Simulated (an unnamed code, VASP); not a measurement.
**Te2Mo: VASP beside the unnamed code**

The input POSCAR:

```
Te2Mo
1.0
    3.5603917377      0.0000000000      0.0000000000
   -1.7801958688      3.0833896922      0.0000000000
    0.0000000000      0.0000000000     24.8112624000
Te Mo
4 2
Direct
    0.3333333333      0.6666666667      0.2236394800
    0.6666666667      0.3333333333      0.9206288600
    0.6666666667      0.3333333333      0.7763605200
    0.3333333333      0.6666666667      0.0793711400
    0.6666666667      0.3333333333      0.1515414900
    0.3333333333      0.6666666667      0.8484585100
```

File INCAR.step1:

```
PREC = Accurate ; ENCUT = 520
ISMEAR = 0 ; SIGMA = 0.01
LREAL = False ; LASPH = True
NELM = 80 ; NBANDS = 35
GGA = PE ; ALGO = Normal
EDIFF = 1E-4 ; LWAVE = True
LCHARG = False ; KPAR = 4
```

File INCAR.step2:

```
PREC = Accurate ; ENCUT = 520
EDIFF = 1E-7 ; ISMEAR = 0
SIGMA = 0.01 ; LREAL = False
LASPH = True ; NELM = 80
ALGO = Normal ; ISIF = 2
LWAVE = False ; LCHARG = True
METAGGA = R2SCAN ; LMIXTAU = True
LVHAR = True ; NBANDS = 35
ISTART = 1 ; KPAR = 4
```

KPOINTS

```
Automatic mesh
0
Gamma
  12 12 2
```

Contents of input.yaml:

```yaml
crystal:
  lattice:
    - [3.5603917377, 0.0, 0.0]
    - [-1.7801958688, 3.0833896922, 0.0]
    - [0.0, 0.0, 24.8112624]
  atoms:
    - { symbol: Te, position: [0.3333333333, 0.6666666667, 0.22363948] }
    - { symbol: Te, position: [0.6666666667, 0.3333333333, 0.92062886] }
    - { symbol: Te, position: [0.6666666667, 0.3333333333, 0.77636052] }
    - { symbol: Te, position: [0.3333333333, 0.6666666667, 0.07937114] }
    - { symbol: Mo, position: [0.6666666667, 0.3333333333, 0.15154149] }
    - { symbol: Mo, position: [0.3333333333, 0.6666666667, 0.84845851] }
kpoints:
  mp_grid: { grid: [12, 12, 2] }
  band_path:
    path:
      - [0.0, 0.0, 0.0]
      - [0.5, 0.0, 0.0]
      - [0.3333333333, 0.3333333333, 0.0]
      - [0.0, 0.0, 0.5]
      - [0.5, 0.0, 0.5]
      - [0.3333333333, 0.3333333333, 0.5]
    npoints: 1
hamiltonian:
  xc: r2scan
scf:
  occupations: { method: fixed }
  n_extra_bands: 5
output:
  forces: true
  stress: true
  eigenvalues: true
```

Alike in both runs: functional r2SCAN; k mesh 12 × 12 × 2; no spin polarisation.

|  | VASP | unnamed code |
| --- | --- | --- |
| version | VASP 6.6.1 | unnamed code |
| potentials or method | VASP PAW PBE potentials, release 64 (Te, Mo_sv) | unnamed-code PAW |
| plane-wave cutoff (eV) | 520 | 500 |
| occupations | gaussian, width 0.01 eV | fixed |
| valence electrons in the cell | 52 | 92 |
| task | single point | band structure |

```csv
,VASP,unnamed code,unnamed code less VASP
gap on the k mesh at the Fermi level (eV),1.10,1.10,-0.002
least direct gap on the mesh (eV),1.10,1.10,-0.002
rms of the force components (eV/Å),0.019,0.008,-0.0113
```

VASP's potentials were made for PBE, not for r2SCAN. Atom by atom the forces differ by 0.012 eV/Å (rms over components). VASP's potentials hold 52 valence electrons a cell and the unnamed code's 92, so a difference there can come from the potentials and not from the codes.

Spin-orbit coupling is off throughout.

Cost of the runs:

- unnamed code: 23 s of wall time on 2 threads of an AMD EPYC 7R13 (Zen 3), started by `dft run input.yaml --threads 2 --pin off --max-ram 20275MiB --backend cpu --events-out ev --progress --plain --runs-dir out`.

Each run was timed once on a host shared with other jobs, which can slow it. A run may also have computed things that aren't shown. The unnamed code was a development build. These times show the scale of the cost.
